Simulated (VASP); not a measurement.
# Al (Im-3m) in VASP: notebook, part 3 of 3

VASP 6.6.1. The steps go on from the part before.

## (6) Single point, PBE

The input, INCAR:

```
SYSTEM = Al
PREC = Accurate ; ENCUT = 520
EDIFF = 1E-6 ; ISMEAR = 0
SIGMA = 0.1 ; LREAL = .FALSE.
LASPH = .TRUE. ; NELM = 60
ALGO = Normal ; ISIF = 2
LWAVE = .FALSE. ; LCHARG = .FALSE.
GGA = PE ; NBANDS = 22
```

The input, KPOINTS:

```
regular mesh
0
G
  8 8 8
  0 0 0
```

The input, POSCAR:

```
Al
1.0
   -3.2341004139      3.2341004139      3.2341004139
    3.2341004139     -3.2341004139      3.2341004139
    3.2341004139      3.2341004139     -3.2341004139
Al
8
Direct
    0.0000000000      0.0000000000      0.0000000000
    0.5000000000      0.5000000000      0.0000000000
    0.5000000000      0.0000000000      0.5000000000
    0.0000000000      0.5000000000      0.5000000000
    0.5000000000      0.5000000000      0.5000000000
    0.0000000000      0.0000000000      0.5000000000
    0.0000000000      0.5000000000      0.0000000000
    0.5000000000      0.0000000000      0.0000000000
```

Potentials or basis: VASP PAW PBE potentials, release 64 (Al).

The run is started by

```
$ cat potpaw_PBE.64/Al/POTCAR > POTCAR
$ mpirun -np 1 vasp_std > vasp.out
```

OUTCAR:

```text
SYSTEM = Al
   PREC = Accurate
   ENCUT = 520
   EDIFF = 1E-6
   ISMEAR = 0
   LREAL = .FALSE.
   LASPH = .TRUE.
   NELM = 60
   ISIF = 2
   GGA = PE

 ion  position               nearest neighbor table
   1  0.000  0.000  0.000-   5 2.80   6 2.80   7 2.80   8 2.80   6 2.80   7 2.80   8 2.80   5 2.80
                             4 3.23   4 3.23   2 3.23   3 3.23   2 3.23   3 3.23
   2  0.500  0.500  0.000-   5 2.80   6 2.80   7 2.80   8 2.80   5 2.80   8 2.80   7 2.80   6 2.80
                             4 3.23   3 3.23   1 3.23   4 3.23   1 3.23   3 3.23
   3  0.500  0.000  0.500-   5 2.80   6 2.80   7 2.80   8 2.80   8 2.80   5 2.80   6 2.80   7 2.80
                             4 3.23   2 3.23   1 3.23   1 3.23   4 3.23   2 3.23
   4  0.000  0.500  0.500-   5 2.80   6 2.80   7 2.80   8 2.80   7 2.80   6 2.80   5 2.80   8 2.80
                             3 3.23   1 3.23   1 3.23   2 3.23   3 3.23   2 3.23
   5  0.500  0.500  0.500-   1 2.80   2 2.80   3 2.80   4 2.80   2 2.80   3 2.80   4 2.80   1 2.80
                             7 3.23   8 3.23   8 3.23   7 3.23   6 3.23   6 3.23
   6  0.000  0.000  0.500-   1 2.80   2 2.80   3 2.80   4 2.80   1 2.80   4 2.80   3 2.80   2 2.80
                             7 3.23   7 3.23   8 3.23   8 3.23   5 3.23   5 3.23
   7  0.000  0.500  0.000-   1 2.80   2 2.80   3 2.80   4 2.80   4 2.80   1 2.80   2 2.80   3 2.80
                             6 3.23   6 3.23   8 3.23   5 3.23   8 3.23   5 3.23
   8  0.500  0.000  0.000-   1 2.80   2 2.80   3 2.80   4 2.80   3 2.80   2 2.80   1 2.80   4 2.80
                             6 3.23   5 3.23   7 3.23   6 3.23   7 3.23   5 3.23
[... 6 lines left out ...]
 A1 = (  -3.2341004139,   3.2341004139,   3.2341004139)
 A2 = (   3.2341004139,  -3.2341004139,   3.2341004139)
 A3 = (   3.2341004139,   3.2341004139,  -3.2341004139)

Analysis of symmetry for initial positions (statically):
=====================================================================
 Subroutine PRICEL returns following result:

  LATTYP: Found a body centered cubic cell.
 ALAT       =     3.2341004139

  Lattice vectors:

 A1 = (  -1.6170502069,   1.6170502069,   1.6170502069)
 A2 = (   1.6170502069,  -1.6170502069,   1.6170502069)
 A3 = (   1.6170502069,   1.6170502069,  -1.6170502069)

   8 primitive cells build up your supercell.

 Routine SETGRP: Setting up the symmetry group for a
 body centered cubic supercell.

 Subroutine GETGRP returns: Found 48 space group operations
 (whereof 48 operations were pure point group operations)
 out of a pool of 48 trial point group operations.

The static configuration has the point symmetry O_h .

Analysis of symmetry for dynamics (positions and initial velocities):
=====================================================================
 Subroutine PRICEL returns following result:

  LATTYP: Found a body centered cubic cell.
 ALAT       =     3.2341004139

  Lattice vectors:

 A1 = (  -1.6170502069,   1.6170502069,   1.6170502069)
 A2 = (   1.6170502069,  -1.6170502069,   1.6170502069)
 A3 = (   1.6170502069,   1.6170502069,  -1.6170502069)

   8 primitive cells build up your supercell.

 Routine SETGRP: Setting up the symmetry group for a
 body centered cubic supercell.

 Subroutine GETGRP returns: Found 48 space group operations
 (whereof 48 operations were pure point group operations)
 out of a pool of 48 trial point group operations.
[... 61 lines left out ...]
  0.125000  0.125000  0.000000     24.000000
[... 16 lines left out ...]
 -0.250000  0.250000  0.250000      6.000000
 -0.375000  0.375000  0.250000     24.000000
 [... further k-points ...]
   k-points           NKPTS =     29   k-points in BZ     NKDIM =     29   number of bands    NBANDS=     22
   number of dos      NEDOS =    301   number of ions     NIONS =      8
   total plane-waves  NPLWV =  74088
   dimension x,y,z NGX =    42 NGY =   42 NGZ =   42
   dimension x,y,z NGXF=    84 NGYF=   84 NGZF=   84
   ions per type =               8
   NGX,Y,Z   is equivalent  to a cutoff of  12.46, 12.46, 12.46 a.u.
   NGXF,Y,Z  is equivalent  to a cutoff of  24.93, 24.93, 24.93 a.u.
 SYSTEM =  Al
   PREC   = accura    normal or accurate (medium, high low for compatibility)
   ISTART =      0    job   : 0-new  1-cont  2-samecut
   ICHARG =      2    charge: 1-file 2-atom 10-const
   ISPIN  =      1    spin polarized calculation?
   LNONCOLLINEAR =      F non collinear calculations
   LSORBIT =      F    spin-orbit coupling
   LASPH  =      T    aspherical Exc in radial PAW
   ENCUT  =  520.0 eV  38.22 Ry    6.18 a.u.  10.42 10.42 10.42*2*pi/ulx,y,z
   NELM   =     60;   NELMIN=  2; NELMDL= -5     # of ELM steps
   EDIFF  = 0.1E-05   stopping-criterion for ELM
   LREAL  =      F    real-space projection
   EDIFFG = 0.1E-04   stopping-criterion for IOM
   NSW    =      0    number of steps for IOM
   IBRION =     -1    ionic relax: 0-MD 1-quasi-New 2-CG
   NFREE  =      0    steps in history (QN), initial steepest desc. (CG)
   ISIF   =      2    stress and relaxation
   ISYM   =      2    0-nonsym 1-usesym 2-fastsym
   POTIM  = 0.5000    time-step for ionic-motion
   TEBEG  =    0.0;   TEEND  =   0.0 temperature during run
   PSTRESS=    0.0 pullay stress
   NELECT =      24.0000    total number of electrons
   NUPDOWN=      -1.0000    fix difference up-down
   EMIN   =  10.00;   EMAX   =-10.00  energy-range for DOS
   EFERMI =   0.00;   METHOD = LEGACY
   ISMEAR =     0;   SIGMA  =   0.10  broadening in eV -4-tet -1-fermi 0-gaus
   EFERMI_NEDOS =   21; number of points for ismear=-14 and -15
   IALGO  =     38    algorithm
   IMIX   =      4    mixing-type and parameters
     AMIX     =   0.40;   BMIX     =  1.00
     AMIX_MAG =   1.60;   BMIX_MAG =  1.00
  volume/ion in A,a.u.               =      16.91       114.14
  Fermi-wavevector in a.u.,A,eV,Ry     =   0.919825  1.738217 11.511584  0.846078
  Thomas-Fermi vector in A             =   2.045062
   LORBIT       =      0    0 simple, 1 ext, 2 COOP (PROOUT), +10 PAW based schemes
   GGA     = PE    functional components
   LHFCALC =     F    Hartree Fock is set to
   AEXX    =    0.0000 exact exchange contribution
   IVDW    =     0    specifies the selected vdW correction
   LEPSILON=     F    determine dielectric tensor
   LRPA    =     F    only Hartree local field effects (RPA)
 non-spin polarized calculation
 Gauss-broadening in eV      SIGMA  =   0.10
  energy-cutoff  :      520.00
  volume of cell :      135.31
 maximum number of plane-waves:      3664
 NGX is ok and might be reduce to    42
   NGX = 21   NGY = 21   NGZ = 21

 number of electron      24.0000000 magnetization

 Free energy of the ion-electron system (eV)
  ---------------------------------------------------
  ext. energy  EPLUGINS =         0.00000000
  ---------------------------------------------------
  free energy    TOTEN  =       -29.17297476 eV

  energy without entropy =      -29.14482974  energy(sigma->0) =      -29.15890225

 E-fermi :   7.7440     XC(G=0): -10.1118

 val. band max:        7.7383617902   @ k =   0.5000   0.5000   0.1250
 cond. band min:       7.7476108539   @ k =   0.2500   0.1250   0.0000
 fundamental gap:      0.0092490636
 Fermi energy:         7.7440423610

 k-point     1 :       0.0000    0.0000    0.0000
  band No.  band energies     occupation
      1      -3.2152      2.00000
      2       3.5191      2.00000
      3       3.5191      2.00000
      4       3.5191      2.00000
      5       3.5191      2.00000
      6       3.5191      2.00000
[... 589 lines left out ...]
     21      12.3332      0.00000
     22      12.3345      0.00000

 [... further k-points ...]

------------------------ aborting loop because EDIFF is reached ----------------------------------------

  FORCE on cell =-STRESS in cart. coord.  units (eV):
  Direction    XX          YY          ZZ          XY          YZ          ZX
  --------------------------------------------------------------------------------------
  -------------------------------------------------------------------------------------
  Total        0.0553487      0.0553487      0.0553487      0.0000000      0.0000000     -0.0000000
  in kB        0.6553860      0.6553860      0.6553860      0.0000000      0.0000000     -0.0000000
  external PRESSURE =       0.6553860 kB  Pullay stress =       0.0000000 kB

 VOLUME and BASIS-vectors are now :
 -----------------------------------------------------------------------------
  energy-cutoff  :      520.00
  volume of cell :      135.31
      direct lattice vectors                 reciprocal lattice vectors
    -3.234100414  3.234100414  3.234100414     0.000000000  0.154602497  0.154602497
     3.234100414 -3.234100414  3.234100414     0.154602497  0.000000000  0.154602497
     3.234100414  3.234100414 -3.234100414     0.154602497  0.154602497  0.000000000

 POSITION                                       TOTAL-FORCE (eV/Angst)
 -----------------------------------------------------------------------------------
      0.00000      0.00000      0.00000        -0.000000     -0.000000     -0.000000
      0.00000      0.00000      3.23410         0.000000     -0.000000     -0.000000
      0.00000      3.23410      0.00000        -0.000000     -0.000000     -0.000000
      3.23410      0.00000      0.00000        -0.000000      0.000000     -0.000000
      1.61705      1.61705      1.61705         0.000000     -0.000000      0.000000
      1.61705      1.61705     -1.61705        -0.000000      0.000000      0.000000
      1.61705     -1.61705      1.61705         0.000000      0.000000     -0.000000
     -1.61705      1.61705      1.61705         0.000000     -0.000000      0.000000
 -----------------------------------------------------------------------------------
    total drift:                                0.000000      0.000000     -0.000000

  FREE ENERGIE OF THE ION-ELECTRON SYSTEM (eV)
  ---------------------------------------------------
  free  energy   TOTEN  =       -29.1729747630 eV

  energy  without entropy=      -29.1448297354  energy(sigma->0) =      -29.15890225
```

Run time: 55 s. Hardware: 1 thread of Intel Xeon 6975P-C (Granite Rapids), shared host; peak memory 0.25 GiB.

Results:

* Free energy: -29.1730 eV
* Pressure: 0.1 GPa
* Band gap on the k mesh: zero (band 12 reaches 9.22 eV, above the bottom of band 13 at 3.91 eV)

## (7) Overview

```csv
task,cell,k mesh,cutoff (eV),gap on the mesh (eV),pressure (GPa)
single point,"a = 3.239 Å, 2 atoms",8 × 8 × 8,500,none,0.1
relaxation of cell and atoms,"relaxed from a = 2.611 Å, 2 atoms",8 × 8 × 8,500,none,0.0
single point,"a = 2.611 Å, 2 atoms",8 × 8 × 8,520,none,170.8
single point,"a = 3.234 Å, 2 atoms",14 × 14 × 14,520,none,0.0
single point,"a = 5.602 Å, angles 109.5°, 8 atoms",8 × 8 × 8,520,none,0.1
```

Alike in all rows: level PBE; potentials or basis VASP PAW PBE potentials, release 64 (Al); no spin polarisation; smearing gaussian 0.1 eV.

Absolute energies hang on the potentials; compare differences alone.
